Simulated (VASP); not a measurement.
# VO2 (P4_2/mnm) in VASP: notebook, part 2 of 2

VASP 6.6.1. The steps go on from the part before.

### 3 Single point, PBE (9.65 Å³/atom)

This run uses another cell than the first one, of 9.65 Å³/atom.

INCAR

```
SYSTEM = VO2
PREC = Accurate
ENCUT = 600
EDIFF = 1E-6
ISMEAR = 0
SIGMA = 0.05
LREAL = .False.
LASPH = .True.
NELM = 120
ALGO = Normal
ISIF = 2
LWAVE = .False.
LCHARG = .False.
GGA = PE
NBANDS = 34
GGA_COMPAT = .False.
```

KPOINTS

```
regular mesh
0
Gamma
  6 6 10
  0 0 0
```

POSCAR

```
VO2
1.0
    4.5822666915      0.0000000000      0.0000000000
    0.0000000000      4.5822666915      0.0000000000
    0.0000000000      0.0000000000      2.7581021558
V O
2 4
Direct
    0.0000000000      0.0000000000      0.0000000000
    0.5000000000      0.5000000000      0.5000000000
    0.2975626579      0.2975626579      0.0000000000
    0.2024373421      0.7975626579      0.5000000000
    0.7024373421      0.7024373421      0.0000000000
    0.7975626579      0.2024373421      0.5000000000
```

Potentials or basis: VASP PAW PBE potentials, release 64 (V_sv, O).

Command:

```console
$ cat potpaw_PBE.64/V_sv/POTCAR potpaw_PBE.64/O/POTCAR > POTCAR
$ mpirun -np 1 vasp_std > vasp.out
```

OUTCAR:

```text
SYSTEM = VO2
   PREC = Accurate
   ENCUT = 600
   EDIFF = 1E-6
   ISMEAR = 0
   LREAL = .False.
   LASPH = .True.
   NELM = 120
   ISIF = 2
   GGA = PE

 ion  position               nearest neighbor table
   1  0.000  0.000  0.000-   4 1.90   6 1.90   4 1.90   6 1.90   5 1.93   3 1.93
   2  0.500  0.500  0.500-   3 1.90   5 1.90   3 1.90   5 1.90   4 1.93   6 1.93
   3  0.298  0.298  0.000-   2 1.90   2 1.90   1 1.93
   4  0.202  0.798  0.500-   1 1.90   1 1.90   2 1.93
   5  0.702  0.702  0.000-   2 1.90   2 1.90   1 1.93
   6  0.798  0.202  0.500-   1 1.90   1 1.90   2 1.93

  LATTYP: Found a simple tetragonal cell.
 ALAT       =     4.5822666915
 C/A-ratio  =     0.6019078202

  Lattice vectors:

 A1 = (   4.5822666915,   0.0000000000,   0.0000000000)
 A2 = (   0.0000000000,   4.5822666915,   0.0000000000)
 A3 = (   0.0000000000,   0.0000000000,   2.7581021558)

Analysis of symmetry for initial positions (statically):
=====================================================================
 Subroutine PRICEL returns:
 Original cell was already a primitive cell.

 Routine SETGRP: Setting up the symmetry group for a
 simple tetragonal supercell.

 Subroutine GETGRP returns: Found 16 space group operations
 (whereof  8 operations were pure point group operations)
 out of a pool of 16 trial point group operations.

The static configuration has the point symmetry D_2h.
 The point group associated with its full space group is D_4h.

Analysis of symmetry for dynamics (positions and initial velocities):
=====================================================================
 Subroutine PRICEL returns:
 Original cell was already a primitive cell.

 Routine SETGRP: Setting up the symmetry group for a
 simple tetragonal supercell.

[... 132 lines left out ...]
     AMIX     =   0.40;   BMIX     =  1.00
     AMIX_MAG =   1.60;   BMIX_MAG =  1.00
  volume/ion in A,a.u.               =       9.65        65.14
  Fermi-wavevector in a.u.,A,eV,Ry     =   1.558862  2.945823 33.062868  2.430052
  Thomas-Fermi vector in A             =   2.662305
   LORBIT       =      0    0 simple, 1 ext, 2 COOP (PROOUT), +10 PAW based schemes
   GGA     = PE    functional components
   LHFCALC =     F    Hartree Fock is set to
   AEXX    =    0.0000 exact exchange contribution
   IVDW    =     0    specifies the selected vdW correction
   LEPSILON=     F    determine dielectric tensor
   LRPA    =     F    only Hartree local field effects (RPA)
 non-spin polarized calculation
 Gauss-broadening in eV      SIGMA  =   0.05
  energy-cutoff  :      600.00
  volume of cell :       57.91
 maximum number of plane-waves:      1952
 NGX is ok and might be reduce to    40
   NGX = 19   NGY = 19   NGZ = 11

 number of electron      50.0000002 magnetization

 Free energy of the ion-electron system (eV)
  ---------------------------------------------------
  ext. energy  EPLUGINS =         0.00000000
  ---------------------------------------------------
  free energy    TOTEN  =       -51.77185471 eV

  energy without entropy =      -51.76346617  energy(sigma->0) =      -51.76766044

 E-fermi :   6.6932     XC(G=0): -11.8869

 val. band max:        6.6884858193   @ k =   0.1667   0.1667   0.2000
 cond. band min:       6.6953575501   @ k =   0.5000   0.0000   0.3000
 fundamental gap:      0.0068717307
 Fermi energy:         6.6931673520

 k-point     1 :       0.0000    0.0000    0.0000
  band No.  band energies     occupation
      1     -59.0590      2.00000
      2     -59.0491      2.00000
      3     -32.9360      2.00000
      4     -32.9360      2.00000
      5     -32.8554      2.00000
      6     -32.8366      2.00000
[... 877 lines left out ...]
     33      11.0026      0.00000
     34      11.0026      0.00000

 [... further k-points ...]

------------------------ aborting loop because EDIFF is reached ----------------------------------------

  FORCE on cell =-STRESS in cart. coord.  units (eV):
  Direction    XX          YY          ZZ          XY          YZ          ZX
  --------------------------------------------------------------------------------------
  -------------------------------------------------------------------------------------
  Total        1.9993780      1.9993780      2.1551611      0.0000000      0.0000000      0.0000000
  in kB       55.3139192     55.3139192     59.6237459      0.0000000      0.0000000      0.0000000
  external PRESSURE =      56.7505281 kB  Pullay stress =       0.0000000 kB

 VOLUME and BASIS-vectors are now :
 -----------------------------------------------------------------------------
  energy-cutoff  :      600.00
  volume of cell :       57.91
      direct lattice vectors                 reciprocal lattice vectors
     4.582266692  0.000000000  0.000000000     0.218232606  0.000000000  0.000000000
     0.000000000  4.582266692  0.000000000     0.000000000  0.218232606  0.000000000
     0.000000000  0.000000000  2.758102156     0.000000000  0.000000000  0.362568151

 POSITION                                       TOTAL-FORCE (eV/Angst)
 -----------------------------------------------------------------------------------
      0.00000      0.00000      0.00000         0.000000     -0.000000      0.000000
      2.29113      2.29113      1.37905         0.000000     -0.000000      0.000000
      1.36351      1.36351      0.00000        -0.025700     -0.025700     -0.000000
      0.92762      3.65464      1.37905         0.025700     -0.025700     -0.000000
      3.21876      3.21876      0.00000         0.025700      0.025700      0.000000
      3.65464      0.92762      1.37905        -0.025700      0.025700      0.000000
 -----------------------------------------------------------------------------------
    total drift:                                0.000000     -0.000000     -0.000000

  FREE ENERGIE OF THE ION-ELECTRON SYSTEM (eV)
  ---------------------------------------------------
  free  energy   TOTEN  =       -51.7718547143 eV

  energy  without entropy=      -51.7634661675  energy(sigma->0) =      -51.76766044
```

stdout:

```text
POSCAR found type information on POSCAR V O
 POSCAR found :  2 types and       6 ions
 scaLAPACK will be used
 LDA part: xc-table for (Slater+PW92), standard interpolation
 POSCAR, INCAR and KPOINTS ok, starting setup
 FFT: planning ... GRIDC
 FFT: planning ... GRID_SOFT
 FFT: planning ... GRID
 WAVECAR not read
 entering main loop
```

Wall time 3 min (1 thread of Intel Xeon 8259CL, shared host); peak memory 0.26 GiB.

Results:

```
Free energy            : -51.7719 eV
Pressure               : 5.7 GPa
Largest force          : 0.036 eV/Å
Band gap on the k mesh : zero (bands 25 and 26 overlap by 1.48 eV)
```

Forces on the atoms (eV/Å):
```
V    0.000  0.000  0.000
V    0.000  0.000  0.000
O   -0.026 -0.026  0.000
O    0.026 -0.026  0.000
O    0.026  0.026  0.000
O   -0.026  0.026  0.000
```

Caveat: the cell stands under pressure; the run has no spin polarisation; semilocal functionals often make such compounds metallic where correlation or magnetic order opens a gap, which also shifts bond lengths.

### 4 Single point, PBE (10.05 Å³/atom)

This run uses another cell than the first one, of 10.05 Å³/atom.

INCAR

```
SYSTEM = VO2
ALGO = Normal
EDIFF = 1E-6
ENCUT = 600
GGA = PE
GGA_COMPAT = .False.
ISIF = 2
ISMEAR = 0
LASPH = .True.
LCHARG = .False.
LREAL = .False.
LWAVE = .False.
NBANDS = 34
NELM = 120
PREC = Accurate
SIGMA = 0.05
```

KPOINTS

```
k-points
0
Gamma
  6 6 10
  0 0 0
```

POSCAR

```
VO2
1.0
    4.6480615310      0.0000000000      0.0000000000
    0.0000000000      4.6480615310      0.0000000000
    0.0000000000      0.0000000000      2.7899821859
V O
2 4
Direct
    0.0000000000      0.0000000000      0.0000000000
    0.5000000000      0.5000000000      0.5000000000
    0.2996657955      0.2996657955      0.0000000000
    0.2003342045      0.7996657955      0.5000000000
    0.7003342045      0.7003342045      0.0000000000
    0.7996657955      0.2003342045      0.5000000000
```

Command:

```console
$ cat potpaw_PBE.64/V_sv/POTCAR potpaw_PBE.64/O/POTCAR > POTCAR
$ mpirun -np 1 vasp_std > vasp.out
```

Run time: 3.3 min. Hardware: 1 thread of Intel Xeon 8259CL, shared host; peak memory 0.26 GiB.

The run converged. Its results:

```yaml
Free_energy: -51.7892 eV
Pressure: -3.6 GPa
Largest_force: 0.043 eV/Å
Band_gap_on_the_k_mesh: zero (bands 25 and 26 overlap by 1.32 eV)
```

Forces on the atoms (eV/Å):
```
V    0.000  0.000  0.000
V    0.000  0.000  0.000
O   -0.030 -0.030  0.000
O    0.030 -0.030  0.000
O    0.030  0.030  0.000
O   -0.030  0.030  0.000
```

Stress tensor (GPa, compression positive):
```
-3.77  0.00  0.00
 0.00 -3.77  0.00
 0.00  0.00 -3.23
```

Levels at points of the mesh, in eV from the Fermi level:
| k point | band 22 | band 23 | band 24 | band 25 | band 26 | band 27 | band 28 | band 29 |
| --- | --- | --- | --- | --- | --- | --- | --- | --- |
| (0.00, 0.00, 0.00) | -2.20 | -2.17 | -1.80 | -0.67 | -0.66 | 0.07 | 0.07 | 0.18 |
| (0.50, 0.00, 0.00) | -3.10 | -2.45 | -2.45 | -0.06 | -0.06 | 0.57 | 0.57 | 1.28 |
| (0.50, 0.50, 0.00) | -3.01 | -2.75 | -2.75 | -0.72 | -0.72 | 0.08 | 0.08 | 1.61 |
| (0.00, 0.00, 0.50) | -3.96 | -3.33 | -3.33 | 0.60 | 0.60 | 1.10 | 1.10 | 1.10 |
| (0.50, 0.00, 0.50) | -3.89 | -2.73 | -2.73 | -0.51 | -0.51 | 1.05 | 1.05 | 1.40 |
| (0.50, 0.50, 0.50) | -3.03 | -2.50 | -2.50 | 0.31 | 0.31 | 0.60 | 0.60 | 1.09 |

Caveat: the cell stands under tension; the run has no spin polarisation; semilocal functionals often make such compounds metallic where correlation or magnetic order opens a gap, which also shifts bond lengths.

### 5 Overview

| cell | gap on the mesh (eV) | pressure (GPa) | largest force (eV/Å) |
| --- | --- | --- | --- |
| a = 4.550, b = 4.550, c = 2.740 Å, 6 atoms, atomic positions A | none | 11.2 | 0.03 |
| a = 4.582, b = 4.582, c = 2.758 Å, 6 atoms, atomic positions A | none | 5.7 | 0.04 |
| a = 4.648, b = 4.648, c = 2.790 Å, 6 atoms, atomic positions B | none | -3.6 | 0.04 |

Alike in all rows: task single point; level PBE; potentials or basis VASP PAW PBE potentials, release 64 (V_sv, O); no spin polarisation; k mesh 6 × 6 × 10; cutoff (eV) 600; smearing gaussian 0.05 eV.

Caveats: the run has no spin polarisation; semilocal functionals often make such compounds metallic where correlation or magnetic order opens a gap, which also shifts bond lengths; the cell stands under pressure (at least some runs); the cell stands under tension (at least some runs).

Absolute energies hang on the potentials; compare differences alone.
